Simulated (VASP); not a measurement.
# Sr (Fm-3m) in VASP: a series of runs

Runs on Sr. Level: PBEsol. Tasks: single point, relaxation of cell and atoms.

All numbers are computed with VASP 6.6.1; they aren't measurements. Logs are shortened: lines on timing, memory, paths and dates and some standing lists are left out, and cuts for length are marked.

## Step 1: The cell of the first run

It takes space group Fm-3m (No. 225, cubic). The conventional cell has a = 5.878 Å, b = 5.878 Å, c = 5.878 Å, α = 90.00°, β = 90.00°, γ = 90.00°. Sr (site symmetry m-3m) has 12 Sr at 4.16 Å within 5.5 Å.

## Step 2: Single point, PBEsol

INCAR reads:

```
SYSTEM = Sr
PREC     = Accurate       ! precision mode
ENCUT    = 520            ! plane-wave cutoff, eV
EDIFF    = 1E-6           ! SCF threshold, eV
ISMEAR   = -1             ! smearing method
SIGMA    = 0.05           ! smearing width, eV
LREAL    = .False.        ! projectors in reciprocal space
LASPH    = .True.         ! aspherical terms in the spheres
NELM     = 100            ! most SCF steps
ALGO     = Normal         ! electronic algorithm
ISIF     = 2              ! what is computed and relaxed
LWAVE    = .False.        ! write WAVECAR
LCHARG   = .False.        ! write CHGCAR
GGA      = PS             ! functional
NBANDS   = 11             ! bands
```

KPOINTS reads:

```
Automatic mesh
0
Gamma
  11 11 11
  0 0 0
```

POSCAR reads:

```
Sr
1.0
    0.0000000000      2.9389979303      2.9389979303
    2.9389979303      0.0000000000      2.9389979303
    2.9389979303      2.9389979303      0.0000000000
Sr
1
Direct
    0.0000000000      0.0000000000      0.0000000000
```

Potentials or basis: VASP PAW PBE potentials, release 64 (Sr_sv).

Command:

```sh
> cat potpaw_PBE.64/Sr_sv/POTCAR > POTCAR
> mpirun -np 1 vasp_std > vasp.out
```

OUTCAR:

```text
SYSTEM = Sr
   PREC = Accurate
   ENCUT = 520
   EDIFF = 1E-6
   ISMEAR = -1
   LREAL = .False.
   LASPH = .True.
   NELM = 100
   ISIF = 2
   GGA = PS

 ion  position               nearest neighbor table
   1  0.000  0.000  0.000-

  LATTYP: Found a face centered cubic cell.
 ALAT       =     5.8779958606

  Lattice vectors:

 A1 = (   0.0000000000,   2.9389979303,   2.9389979303)
 A2 = (   2.9389979303,   0.0000000000,   2.9389979303)
 A3 = (   2.9389979303,   2.9389979303,   0.0000000000)

Analysis of symmetry for initial positions (statically):
=====================================================================
 Subroutine PRICEL returns:
 Original cell was already a primitive cell.

 Routine SETGRP: Setting up the symmetry group for a
 face centered cubic supercell.

 Subroutine GETGRP returns: Found 48 space group operations
 (whereof 48 operations were pure point group operations)
 out of a pool of 48 trial point group operations.

The static configuration has the point symmetry O_h .

Analysis of symmetry for dynamics (positions and initial velocities):
=====================================================================
 Subroutine PRICEL returns:
 Original cell was already a primitive cell.

 Routine SETGRP: Setting up the symmetry group for a
 face centered cubic supercell.

 Subroutine GETGRP returns: Found 48 space group operations
 (whereof 48 operations were pure point group operations)
 out of a pool of 48 trial point group operations.

The dynamic configuration has the point symmetry O_h .

 Subroutine INISYM returns: Found 48 space group operations
 (whereof 48 operations are pure point group operations),
 and found     1 'primitive' translations

----------------------------------------------------------------------------------------

                                     Primitive cell

  volume of cell :      50.7724

  direct lattice vectors                    reciprocal lattice vectors
     0.000000000  2.938997930  2.938997930    -0.170126013  0.170126013  0.170126013
     2.938997930  0.000000000  2.938997930     0.170126013 -0.170126013  0.170126013
     2.938997930  2.938997930  0.000000000     0.170126013  0.170126013 -0.170126013

  length of vectors
     4.156370733  4.156370733  4.156370733     0.294666898  0.294666898  0.294666898

  position of ions in fractional coordinates (direct lattice)
     0.000000000  0.000000000  0.000000000

  ion indices of the primitive-cell ions
[... 79 lines left out ...]
   NFREE  =      0    steps in history (QN), initial steepest desc. (CG)
   ISIF   =      2    stress and relaxation
   ISYM   =      2    0-nonsym 1-usesym 2-fastsym
   POTIM  = 0.5000    time-step for ionic-motion
   TEBEG  =    0.0;   TEEND  =   0.0 temperature during run
   PSTRESS=    0.0 pullay stress
   NELECT =      10.0000    total number of electrons
   NUPDOWN=      -1.0000    fix difference up-down
   EMIN   =  10.00;   EMAX   =-10.00  energy-range for DOS
   EFERMI =   0.00;   METHOD = LEGACY
   ISMEAR =    -1;   SIGMA  =   0.05  broadening in eV -4-tet -1-fermi 0-gaus
   EFERMI_NEDOS =   21; number of points for ismear=-14 and -15
   IALGO  =     38    algorithm
   IMIX   =      4    mixing-type and parameters
     AMIX     =   0.40;   BMIX     =  1.00
     AMIX_MAG =   1.60;   BMIX_MAG =  1.00
  volume/ion in A,a.u.               =      50.77       342.63
  Fermi-wavevector in a.u.,A,eV,Ry     =   0.952501  1.799966 12.344003  0.907259
  Thomas-Fermi vector in A             =   2.081070
   LORBIT       =      0    0 simple, 1 ext, 2 COOP (PROOUT), +10 PAW based schemes
   GGA     = PS    functional components
   LHFCALC =     F    Hartree Fock is set to
   AEXX    =    0.0000 exact exchange contribution
   IVDW    =     0    specifies the selected vdW correction
   LEPSILON=     F    determine dielectric tensor
   LRPA    =     F    only Hartree local field effects (RPA)
 non-spin polarized calculation
  energy-cutoff  :      520.00
  volume of cell :       50.77
 maximum number of plane-waves:      1387
   NGX = 15   NGY = 15   NGZ = 15

 number of electron      10.0000000 magnetization

 Free energy of the ion-electron system (eV)
  ---------------------------------------------------
  ext. energy  EPLUGINS =         0.00000000
  ---------------------------------------------------
  free energy    TOTEN  =        -1.84484349 eV

  energy without entropy =       -1.83671373  energy(sigma->0) =       -1.84077861

 E-fermi :   1.7908     XC(G=0):  -7.6834

 val. band max:        1.7830144888   @ k =  -0.2727   0.4545   0.1818
 cond. band min:       1.8584249634   @ k =  -0.3636   0.2727   0.0909
 fundamental gap:      0.0754104746
 Fermi energy:         1.7907762241

 k-point     1 :       0.0000    0.0000    0.0000
  band No.  band energies     occupation
      1     -34.6124      2.00000
      2     -16.4968      2.00000
      3     -16.4968      2.00000
      4     -16.4968      2.00000
      5      -2.0082      2.00000
      6       4.1877      0.00000
      7       4.1877      0.00000
      8       4.1877      0.00000
      9       5.7954      0.00000
     10       5.7954      0.00000
     11       9.1337      0.00000
[... 309 lines left out ...]
 k-point    24 :      -0.1818    0.1818    0.0000
  band No.  band energies     occupation
      1     -34.5987      2.00000
      2     -16.6431      2.00000
      3     -16.5579      2.00000
      4     -16.5148      2.00000
      5      -0.6040      2.00000
      6       2.9476      0.00000
      7       3.8037      0.00000
      8       4.8348      0.00000
      9       4.9521      0.00000
     10       6.5153      0.00000
     11       9.3999      0.00000

 [... further k-points ...]

------------------------ aborting loop because EDIFF is reached ----------------------------------------

  FORCE on cell =-STRESS in cart. coord.  units (eV):
  Direction    XX          YY          ZZ          XY          YZ          ZX
  --------------------------------------------------------------------------------------
  -------------------------------------------------------------------------------------
  Total        0.0942194      0.0942194      0.0942194      0.0000000      0.0000000     -0.0000000
  in kB        2.9731924      2.9731924      2.9731924      0.0000000      0.0000000     -0.0000000
  external PRESSURE =       2.9731924 kB  Pullay stress =       0.0000000 kB

 VOLUME and BASIS-vectors are now :
 -----------------------------------------------------------------------------
  energy-cutoff  :      520.00
  volume of cell :       50.77
      direct lattice vectors                 reciprocal lattice vectors
     0.000000000  2.938997930  2.938997930    -0.170126013  0.170126013  0.170126013
     2.938997930  0.000000000  2.938997930     0.170126013 -0.170126013  0.170126013
     2.938997930  2.938997930  0.000000000     0.170126013  0.170126013 -0.170126013

 POSITION                                       TOTAL-FORCE (eV/Angst)
 -----------------------------------------------------------------------------------
      0.00000      0.00000      0.00000         0.000000      0.000000      0.000000
 -----------------------------------------------------------------------------------
    total drift:                                0.000000      0.000000      0.000000

  FREE ENERGIE OF THE ION-ELECTRON SYSTEM (eV)
  ---------------------------------------------------
  free  energy   TOTEN  =        -1.8448434876 eV

  energy  without entropy=       -1.8367137251  energy(sigma->0) =       -1.84077861
```

Run time: 18 s. Hardware: 1 thread of Intel Xeon Platinum 8259CL at 2.50GHz (Skylake/Cascade Lake), shared host; peak memory 0.18 GiB.

What came out:

```
Free energy : -1.8448 eV
Pressure    : 0.3 GPa
```

Levels at points of the mesh, in eV from the Fermi level:
```tsv
k point	band 3	band 4	band 5	band 6	band 7	band 8
(0.00, 0.00, 0.00)	-18.29	-18.29	-3.80	2.40	2.40	2.40
```

Caveat: the PAW data sets were made with another functional, which shifts forces and pressure a little.

## Step 3: Single point, PBEsol

INCAR reads:

```
  PREC = Accurate
  ENCUT = 520
  EDIFF = 1E-6
  ISMEAR = -1
  SIGMA = 0.05
  LREAL = F
  LASPH = T
  NELM = 60
  ALGO = Normal
  ISIF = 2
  LWAVE = F
  LCHARG = F
  GGA = PS
  NBANDS = 11
```

KPOINTS reads:

```
regular mesh
0
Gamma
  11 11 11
```

POSCAR is that of step 2.

Potentials or basis: VASP PAW PBE potentials, release 64 (Sr_sv).

Command:

```sh
> cat potpaw_PBE.64/Sr_sv/POTCAR > POTCAR
> mpirun -np 1 vasp_std > vasp.out
```

OUTCAR:

```text
PREC = Accurate
   ENCUT = 520
   EDIFF = 1E-6
   ISMEAR = -1
   LREAL = F
   LASPH = T
   NELM = 60
   ISIF = 2
   GGA = PS

 ion  position               nearest neighbor table
   1  0.000  0.000  0.000-

  LATTYP: Found a face centered cubic cell.
 ALAT       =     5.8779958606

  Lattice vectors:

 A1 = (   0.0000000000,   2.9389979303,   2.9389979303)
 A2 = (   2.9389979303,   0.0000000000,   2.9389979303)
 A3 = (   2.9389979303,   2.9389979303,   0.0000000000)

[... 512 lines left out ...]
     11       9.3999      0.00000

 [... further k-points ...]

------------------------ aborting loop because EDIFF is reached ----------------------------------------

  FORCE on cell =-STRESS in cart. coord.  units (eV):
  Direction    XX          YY          ZZ          XY          YZ          ZX
  --------------------------------------------------------------------------------------
  -------------------------------------------------------------------------------------
  Total        0.0942194      0.0942194      0.0942194      0.0000000      0.0000000     -0.0000000
  in kB        2.9731924      2.9731924      2.9731924      0.0000000      0.0000000     -0.0000000
  external PRESSURE =       2.9731924 kB  Pullay stress =       0.0000000 kB

 VOLUME and BASIS-vectors are now :
 -----------------------------------------------------------------------------
  energy-cutoff  :      520.00
  volume of cell :       50.77
      direct lattice vectors                 reciprocal lattice vectors
     0.000000000  2.938997930  2.938997930    -0.170126013  0.170126013  0.170126013
     2.938997930  0.000000000  2.938997930     0.170126013 -0.170126013  0.170126013
     2.938997930  2.938997930  0.000000000     0.170126013  0.170126013 -0.170126013

 POSITION                                       TOTAL-FORCE (eV/Angst)
 -----------------------------------------------------------------------------------
      0.00000      0.00000      0.00000         0.000000      0.000000      0.000000
 -----------------------------------------------------------------------------------
    total drift:                                0.000000      0.000000      0.000000

  FREE ENERGIE OF THE ION-ELECTRON SYSTEM (eV)
  ---------------------------------------------------
  free  energy   TOTEN  =        -1.8448434876 eV

  energy  without entropy=       -1.8367137251  energy(sigma->0) =       -1.84077861
```

stdout:

```text
POSCAR found type information on POSCAR Sr
 POSCAR found :  1 types and       1 ions
 scaLAPACK will be used
 -----------------------------------------------------------------------------
|                                                                             |
|                                                                             |
|     You enforced a specific xc type in the INCAR file but a different       |
|     I HOPE YOU KNOW WHAT YOU ARE DOING!                                     |
|                                                                             |
 -----------------------------------------------------------------------------

 LDA part: xc-table for (Slater+PW92), standard interpolation
 POSCAR, INCAR and KPOINTS ok, starting setup
 FFT: planning ... GRIDC
 FFT: planning ... GRID_SOFT
 FFT: planning ... GRID
 WAVECAR not read
 entering main loop
```

It took 14 s on 1 thread of Intel Xeon 8481C, shared host; peak memory 0.19 GiB.

Results:

```yaml
Free_energy: -1.8448 eV
Pressure: 0.3 GPa
```

Caveat: the PAW data sets were made with another functional, which shifts forces and pressure a little.

[end of part 1 of 2]
